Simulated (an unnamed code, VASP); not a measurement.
# Au in VASP and in the unnamed code

```
CELL_PARAMETERS angstrom
2.62022 0.00000 0.00000
-1.31011 2.26918 0.00000
0.00000 0.00000 4.27879
ATOMIC_POSITIONS crystal
Au 0.33333 0.66667 0.25000
Au 0.66667 0.33333 0.75000
```

Alike in both runs: task relaxation of cell and atoms; functional PBE; k mesh 12 × 12 × 6; occupations gaussian, width 0.1 eV; no spin polarisation.

|  | VASP | unnamed code |
| --- | --- | --- |
| version | VASP 6.6.1 | unnamed code |
| potentials or method | VASP PAW PBE potentials, release 64 (Au), cutoff 600 eV | scalar-relativistic, plane waves, PAW |
| valence electrons in the cell | 22 | 38 |

The unnamed code gave:

```
gap on the k mesh at the Fermi level, each at its own relaxed structure (eV) : none
relaxed volume (Å³/atom)                                                     : 18.07
relaxed length of the cell vector where the two differ most in proportion (Å)              : 4.885
```

Estimate VASP's values.

gap on the k mesh at the Fermi level, each at its own relaxed structure (eV): none; relaxed volume (Å³/atom): 18.02; relaxed length of the cell vector where the two differ most in proportion (Å): 4.907.

A gap of «none» marks a metal or a gap that the smearing closes. VASP's potentials hold 22 valence electrons a cell and the unnamed code's 38, so a difference there can come from the potentials and not from the codes.

Spin-orbit coupling is off throughout. Noted on VASP's run: the volume moved by over 15 %.

Cost of the runs:

|  | VASP | unnamed code |
| --- | --- | --- |
| wall time | not given | 23 s |
| run on | 1 core | 1 thread |
| processor | Intel Xeon 8259CL | Intel Xeon Platinum 8488C (Sapphire Rapids) |
| launch command | `mpirun -np 1 vasp_std > vasp.out` | `dft run input.yaml --threads 1 --pin off --max-ram 2560MiB --backend cpu --events-out ev --progress --plain --runs-dir out` |

Each time is that of a single run on a shared host, so it is rough. The unnamed code's time covers its whole relaxation, of 10 steps. The unnamed code was a development build.
